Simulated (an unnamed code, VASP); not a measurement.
**Two plane-wave programs on KMgPd3**

```
K Mg Pd
1.0
     4.66672    0.00000    0.00000
     0.00000    4.66672    0.00000
     0.00000    0.00000    4.66672
K Mg Pd
1 1 3
Cartesian
  2.3334 2.3334 2.3334
  0.0000 0.0000 0.0000
  2.3334 2.3334 0.0000
  2.3334 0.0000 2.3334
  0.0000 2.3334 2.3334
```

Alike in both runs: task relaxation of cell and atoms; functional PBE; k mesh 4 × 4 × 4; occupations gaussian, width 0.1 eV; no spin polarisation.

|  | VASP | unnamed code |
| --- | --- | --- |
| version | VASP 6.6.1 | unnamed code |
| potentials or method | VASP PAW PBE potentials, release 64 (K_sv, Mg_sv, Pd_sv_GW) | scalar-relativistic, plane waves, PAW |
| plane-wave cutoff (eV) | 840 | 420 |
| valence electrons in the cell | 73 | 73 |

The unnamed code gave:

- gap on the k mesh at the Fermi level, each at its own relaxed structure (eV): none
- relaxed volume (Å³/atom): 24.74
- relaxed length of the cell vector where the two differ most in proportion (Å): 4.983

Problem. Estimate VASP's values.

Solution. gap on the k mesh at the Fermi level, each at its own relaxed structure (eV): none; relaxed volume (Å³/atom): 24.94; relaxed length of the cell vector where the two differ most in proportion (Å): 4.996.

A gap of «none» marks a metal or a gap that the smearing closes.

Noted on VASP's run: the volume moved by over 15 %.

Cost of the runs:

|  | VASP | unnamed code |
| --- | --- | --- |
| wall time | not given | 13 s |
| run on | 1 core | 1 thread |
| processor | AMD EPYC 9R45 (Zen 5) | Arm Neoverse V2 |
| launch command | `mpirun -np 1 vasp_std > vasp.out` | `dft run input.yaml --threads 1 --pin off --max-ram 2560MiB --backend cpu --events-out ev --progress --plain --runs-dir out` |

Each run was timed once on a shared host, so it is rough. The unnamed code's time covers its whole relaxation, of 5 steps. The unnamed code was a development build.
